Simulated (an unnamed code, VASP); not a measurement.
## Al: VASP beside the unnamed code

```
Al
1.0
     2.70757    0.00000    0.00000
    -1.35378    2.34482    0.00000
     0.00000    0.00000    4.40545
Al
2
Direct
  0.66667 0.33333 0.75000
  0.33333 0.66667 0.25000
```

Change from the starting cell: strain -0.050 along x and y, -0.050 along z, atoms carried along.

Alike in both runs: task single point; functional PBEsol; k mesh 24 × 24 × 14; occupations gaussian, width 0.15 eV; no spin polarisation.

|  | VASP | unnamed code |
| --- | --- | --- |
| version | VASP 6.6.1 | unnamed code |
| potentials or method | VASP PAW PBE potentials, release 64 (Al) | scalar-relativistic, plane waves, PAW |
| plane-wave cutoff (eV) | 520 | 420 |
| valence electrons in the cell | 6 | 6 |

|  | VASP | unnamed code | unnamed code less VASP |
| --- | --- | --- | --- |
| gap on the k mesh at the Fermi level (eV) | none | none | - |
| pressure (GPa) | 17.1 | 17.0 | -0.13 |
| traceless stress, the component that is largest in VASP (GPa) | 1.07 | 1.07 | 0.000 |

VASP's potentials were made for PBE, not for PBEsol. A gap of «none» marks a metal or a gap that the smearing closes. The functional is the same, so the differences come from potentials, cutoffs and numerics.

How long it took:

- unnamed code: 5.6 s of wall time on 2 threads of an AMD EPYC (Zen 3), started by `dft run input.yaml --threads 2 --pin off --max-ram 5120MiB --backend cpu --events-out ev --progress --plain --runs-dir out`.

Each run was timed once on a shared host, so it is rough. A run may also have computed things that aren't shown. The unnamed code was a development build.
